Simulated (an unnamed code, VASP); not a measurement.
# Cl in VASP and in the unnamed code

POSCAR

```
Cl
1.0
    3.3073210642     -2.0996965949      0.0000000000
    3.3073210642      2.0996965949      0.0000000000
    0.0000000000      0.0000000000      8.3743346683
Cl
4
Direct
    0.8804188760      0.1195811240      0.1058368649
    0.6195811240      0.3804188760      0.6058368649
    0.1195811240      0.8804188760      0.8941631351
    0.3804188760      0.6195811240      0.3941631351
```

INCAR.step1

```
SYSTEM = Cl
PREC = Accurate
ENCUT = 520
ISMEAR = -1
SIGMA = 0.05
LREAL = .FALSE.
LASPH = .TRUE.
NELM = 60
NBANDS = 22
GGA = PE
ALGO = Normal
EDIFF = 1E-4
LWAVE = .TRUE.
LCHARG = .FALSE.
```

INCAR.step2

```
SYSTEM = Cl
PREC = Accurate
ENCUT = 520
EDIFF = 1E-7
ISMEAR = -1
SIGMA = 0.05
LREAL = .FALSE.
LASPH = .TRUE.
NELM = 60
ALGO = Normal
ISIF = 2
LWAVE = .FALSE.
LCHARG = .TRUE.
METAGGA = R2SCAN
LMIXTAU = .TRUE.
LELF = .TRUE.
LVHAR = .TRUE.
NBANDS = 22
ISTART = 1
```

Contents of KPOINTS:

```
Automatic mesh
0
G
  8 8 4
  0 0 0
```

Input for the unnamed code:

```yaml
crystal:
  lattice:
    - [3.3073210642, -2.0996965949, 0.0]
    - [3.3073210642, 2.0996965949, 0.0]
    - [0.0, 0.0, 8.3743346683]
  atoms:
    - { symbol: Cl, position: [0.880418876, 0.119581124, 0.1058368649] }
    - { symbol: Cl, position: [0.619581124, 0.380418876, 0.6058368649] }
    - { symbol: Cl, position: [0.119581124, 0.880418876, 0.8941631351] }
    - { symbol: Cl, position: [0.380418876, 0.619581124, 0.3941631351] }
hamiltonian:
  xc: r2scan
  pseudopotentials:
    kind: paw
    paw:
      Cl: "pseudopotentials/Cl.paw"
basis:
  ecutwfc: 500
  fft_grid_basis: typed
kpoints:
  mp_grid: { grid: [8, 8, 4], shift: [0, 0, 0] }
magnetization:
  spin_polarized: false
scf:
  occupations: { method: fermi_dirac, width: 0.05 }
  lower_state_search: "off"
output:
  stress: true
```

Alike in both runs: task single point; functional r2SCAN; k mesh 8 × 8 × 4; occupations fermi-dirac, width 0.05 eV; no spin polarisation.

|  | VASP | unnamed code |
| --- | --- | --- |
| version | VASP 6.6.1 | unnamed code |
| potentials or method | VASP PAW PBE potentials, release 64 (Cl) | plane waves (500 eV) with PAW, scalar-relativistic |
| plane-wave cutoff (eV) | 520 | 500 |
| valence electrons in the cell | 28 | 28 |

```tsv
	VASP	unnamed code	unnamed code less VASP
pressure (GPa)	-1.5	-1.1	+0.40
traceless stress, the component that is largest in VASP (GPa)	-1.59	-1.19	+0.401
```

VASP's potentials were made for PBE, not for r2SCAN.

Run times:

|  | VASP | unnamed code |
| --- | --- | --- |
| wall time | not given | 25 s |
| run on | 1 core | 1 thread |
| processor | Intel Xeon 6975P-C (Granite Rapids) | Intel Xeon Platinum 8259CL (Skylake/Cascade Lake) |
| launch command | `mpirun -np 1 vasp_std > vasp.out` | `dft run input.yaml --threads 1 --pin off --max-ram 3584MiB --backend cpu --events-out ev --progress --plain --runs-dir out` |

Each time is that of a single run on a shared host, so it is rough. A run may also have computed things that aren't shown. The unnamed code was a development build.
